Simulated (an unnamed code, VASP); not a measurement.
## Zr2Se: VASP beside the unnamed code

```
Zr Se
1.0
    -1.67640    1.67640    5.59487
     1.67640   -1.67640    5.59487
     1.67640    1.67640   -5.59487
Zr Se
2 1
Direct
  0.64774 0.64774 0.00000
  0.35226 0.35226 0.00000
  0.00000 0.00000 0.00000
```

Alike in both runs: functional PBE; k mesh 6 × 6 × 6; occupations gaussian, width 0.1 eV; no spin polarisation.

The unnamed code relaxed the structure, and its values are those at the end. VASP's run is a single point on that final structure, the one shown.

```csv
,VASP,unnamed code
version,VASP 6.6.1,unnamed code
potentials or method,"VASP PAW PBE potentials, release 64 (Zr_sv, Se), cutoff 520 eV","scalar-relativistic, plane waves, PAW"
valence electrons in the cell,30,40
```

VASP gave:

* gap on the k mesh at the Fermi level (eV): none
* pressure (GPa): 0.2
* rms of the force components (eV/Å): 0.012

Which values does the unnamed code return?

gap on the k mesh at the Fermi level (eV): none; pressure (GPa): 0.1; rms of the force components (eV/Å): 0.009.

A gap of «none» marks a metal or a gap that the smearing closes. The functional is the same, so the differences come from potentials, cutoffs and numerics. VASP's potentials hold 30 valence electrons a cell and the unnamed code's 40, so a difference there can come from the potentials and not from the codes.

The k mesh is coarse, so the values compare programs but aren't converged.

Run times:

- unnamed code: 69 s of wall time on 1 thread of an Intel Xeon Platinum 8375C (Ice Lake), started by `dft run input.yaml --threads 1 --pin off --max-ram 2560MiB --backend cpu --events-out ev --progress --plain --runs-dir out`.

Each run was timed once on a host shared with other jobs, which can slow it. The unnamed code's time covers its whole relaxation, of 21 steps. The unnamed code was a development build. These times show the scale of the cost.
